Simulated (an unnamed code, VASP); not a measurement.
# TiGe2: VASP beside the unnamed code

```xyz
6
Lattice="0.0000 4.2281 4.3276 2.4713 0.0000 4.3276 2.4713 4.2281 0.0000" Properties=species:S:1:pos:R:3 pbc="T T T"
Ti    3.7070    6.3422    6.4914
Ti    2.4713    4.2281    4.3276
Ge    1.2357    0.6879    2.1638
Ge    2.4713    1.4262    4.3276
Ge    2.4713    7.0301    4.3276
Ge    1.2357    3.5402    2.1638
```

Alike in both runs: functional LDA; k mesh 8 × 8 × 8; occupations gaussian, width 0.1 eV; no spin polarisation.

The unnamed code relaxed the structure, and its values are those at the end. VASP's run is a single point on that final structure, the one shown.

```csv
,VASP,unnamed code
version,VASP 6.6.1,unnamed code
potentials or method,"VASP PAW LDA potentials, release 64 (Ti_sv, Ge_d)","scalar-relativistic, plane waves, PAW"
plane-wave cutoff (eV),500,420
valence electrons in the cell,80,80
```

|  | VASP | unnamed code | unnamed code less VASP |
| --- | --- | --- | --- |
| gap on the k mesh at the Fermi level (eV) | none | none | - |
| pressure (GPa) | 0.2 | 0.0 | -0.24 |

The unnamed code warns that its potentials were made for another functional, while VASP's fit it. LDA's correlation is that of Perdew and Zunger in VASP and of Perdew and Wang (1992) in the unnamed code. A gap of «none» marks a metal or a gap that the smearing closes.

Cost of the runs:

- unnamed code: 65 s of wall time on 4 threads of an Arm Neoverse V1, started by `dft run input.yaml --threads 4 --pin off --max-ram 10240MiB --backend cpu --events-out ev --progress --plain --runs-dir out`.

Each time is that of a single run on a shared host, so it is rough. The unnamed code's time covers its whole relaxation, of 8 steps. The unnamed code was a development build. These times show the scale of the cost.
